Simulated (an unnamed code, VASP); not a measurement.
Ta2Sn: VASP beside the unnamed code

```
CELL_PARAMETERS angstrom
4.78316 0.00000 0.00000
-2.39158 4.14234 0.00000
0.00000 0.00000 2.93386
ATOMIC_POSITIONS crystal
Ta 0.33333 0.66667 0.34515
Ta 0.66667 0.33333 0.65485
Sn 0.00000 0.00000 0.00000
```

Change from the starting cell: species swapped into the TmCd2 type (P-3m1, No. 164).

Alike in both runs: functional PBE; k mesh 12 × 12 × 16; occupations gaussian, width 0.1 eV; no spin polarisation.

The unnamed code relaxed the structure, and its values are those at the end. VASP's run is a single point on that final structure, the one shown.

|  | VASP | unnamed code |
| --- | --- | --- |
| version | VASP 6.6.1 | unnamed code |
| potentials or method | VASP PAW PBE potentials, release 64 (Ta_pv, Sn_d) | scalar-relativistic, plane waves, PAW |
| plane-wave cutoff (eV) | 520 | 420 |
| valence electrons in the cell | 36 | 40 |

|  | VASP | unnamed code | unnamed code less VASP |
| --- | --- | --- | --- |
| gap on the k mesh at the Fermi level (eV) | none | none | - |
| pressure (GPa) | 0.0 | 0.0 | -0.04 |
| rms of the force components (eV/Å) | 0.004 | 0.000 | -0.0038 |

A gap of «none» marks a metal or a gap that the smearing closes. VASP's potentials hold 36 valence electrons a cell and the unnamed code's 40, so a difference there can come from the potentials and not from the codes.

Neither program's run includes spin-orbit coupling.

How long it took:

|  | VASP | unnamed code |
| --- | --- | --- |
| wall time | not given | 220 s |
| run on | 1 core | 1 thread |
| processor | Intel Xeon 6975P-C (Granite Rapids) | Intel Xeon at 2.5 GHz (Skylake/Cascade Lake) |
| launch command | `mpirun -np 1 vasp_std > vasp.out` | `dft run input.yaml --threads 1 --pin off --max-ram 2560MiB --backend cpu --events-out ev --progress --plain --runs-dir out` |

Each time is that of a single run on a host shared with other jobs, which can slow it. The unnamed code's time covers its whole relaxation, of 5 steps. The unnamed code was a development build. These times show the scale of the cost.
